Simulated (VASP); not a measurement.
Crystal: SnTe.

```xyz
2
Lattice="0.0000 3.5840 3.5840 3.5840 0.0000 3.5840 3.5840 3.5840 0.0000" Properties=species:S:1:pos:R:3 pbc="T T T"
Sn    0.0000    0.0000    0.0000
Te    1.7920    1.7920    1.7920
```

Base run:

```yaml
Program: VASP 6.6.1
Functional: r2SCAN
Potentials_or_basis: VASP PAW PBE potentials, release 64 (Sn_d, Te)
Cutoff: 550 eV
k_mesh: 4 × 4 × 4
Occupations: gaussian, width 0.2 eV
Spin: no spin polarisation
```

Its results: band gap on the k mesh 0.10 eV (least direct gap 0.88 eV); pressure -0.4 GPa.

Task: The run is repeated on the same cell with these changes: functional from r2SCAN to PBE-based screened hybrid with 15 % exact exchange; cutoff from 550 eV to 400 eV; occupations from gaussian, width 0.2 eV to fermi-dirac, width 0.02 eV. What comes out?

Result: Band gap on the k mesh 0.17 eV (least direct gap 0.97 eV); pressure 0.1 GPa.

Caveats: the structure was generated, so it needn't be the stable form of SnTe; the PAW data sets were made with another functional, which shifts forces and pressure a little; spin-orbit coupling is left out, which moves the levels of the heavy elements; semilocal functionals underestimate gaps, and a narrow one can read as zero (at least some runs).

A k mesh can miss the band edges.

Time and hardware: of two timed runs behind this (inputs of 2 atoms), the shorter took 54 s of wall time and the longer 20 min, on one MPI rank of AMD EPYC 7R13 (Zen 3). Among them: r2SCAN single point, 54 s. Launch command: `mpirun -np 1 vasp_std > vasp.out`. The hosts were shared with other jobs, which can slow a run.
